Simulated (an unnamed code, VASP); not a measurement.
# Li2MgGeS4: VASP beside the unnamed code

The input INCAR:

```
ALGO = Normal ; EDIFF = 1E-6
ENCUT = 520 ; GGA = PE
ISIF = 2 ; ISMEAR = 0
LASPH = T ; LCHARG = F
LREAL = F ; LWAVE = F
NBANDS = 33 ; NELM = 100
PREC = Accurate ; SIGMA = 0.01
```

File KPOINTS:

```
k-points
0
Gamma
  6 6 6
```

POSCAR

```
Li2MgGeS4
1.0
   -2.7435355822      2.7435355822      5.5934457814
    2.7435355822     -2.7435355822      5.5934457814
    2.7435355822      2.7435355822     -5.5934457814
Li Mg Ge S
2 1 1 4
Direct
    0.7500000000      0.2500000000      0.5000000000
    0.2500000000      0.7500000000      0.5000000000
    0.0000000000      0.0000000000      0.0000000000
    0.5000000000      0.5000000000      0.0000000000
    0.8527298936      0.8527298936      0.4625984506
    0.1472701064      0.6098685570      0.0000000000
    0.6098685570      0.1472701064      0.0000000000
    0.3901314430      0.3901314430      0.5374015494
```

Input for the unnamed code:

```yaml
crystal:
  lattice:
    - [-2.7435355822, 2.7435355822, 5.5934457814]
    - [2.7435355822, -2.7435355822, 5.5934457814]
    - [2.7435355822, 2.7435355822, -5.5934457814]
  atoms:
    - { symbol: Li, position: [0.75, 0.25, 0.5] }
    - { symbol: Li, position: [0.25, 0.75, 0.5] }
    - { symbol: Mg, position: [0.0, 0.0, 0.0] }
    - { symbol: Ge, position: [0.5, 0.5, 0.0] }
    - { symbol: S, position: [0.8527298936, 0.8527298936, 0.4625984506] }
    - { symbol: S, position: [0.1472701064, 0.609868557, 0.0] }
    - { symbol: S, position: [0.609868557, 0.1472701064, 0.0] }
    - { symbol: S, position: [0.390131443, 0.390131443, 0.5374015494] }
kpoints:
  mp_grid: { grid: [6, 6, 6] }
hamiltonian:
  xc: pbe
scf:
  occupations: { method: fixed }
  n_extra_bands: 6
output:
  forces: true
  stress: true
  eigenvalues: true
```

Alike in both runs: task single point; functional PBE; k mesh 6 × 6 × 6; no spin polarisation.

|  | VASP | unnamed code |
| --- | --- | --- |
| version | VASP 6.6.1 | unnamed code |
| potentials or method | VASP PAW PBE potentials, release 64 (Li_sv, Mg, Ge_d, S) | plane waves, PAW |
| plane-wave cutoff (eV) | 520 | 420 |
| occupations | gaussian, width 0.01 eV | fixed |
| valence electrons in the cell | 46 | 54 |

|  | VASP | unnamed code | unnamed code less VASP |
| --- | --- | --- | --- |
| gap on the k mesh at the Fermi level (eV) | 2.52 | 2.50 | -0.021 |
| rms of the force components (eV/Å) | 0.010 | 0.001 | -0.0090 |

Atom by atom the forces differ by 0.010 eV/Å (rms over components). VASP's potentials hold 46 valence electrons a cell and the unnamed code's 54, so a difference there can come from the potentials and not from the codes.

Noted on VASP's run: the cutoff is under 1.25 times that of the potentials, so the pressure is a little rough.

How long it took:

- unnamed code: 8.2 s of wall time on 2 threads of an Arm Neoverse V1, started by `dft run input.yaml --threads 2 --pin off --max-ram 3686MiB --backend cpu --events-out ev --progress --plain --runs-dir out`.

Each time is that of a single run on a shared host, so it is rough. A time includes anything else that the run computed. The unnamed code was a development build. These times show the scale of the cost.
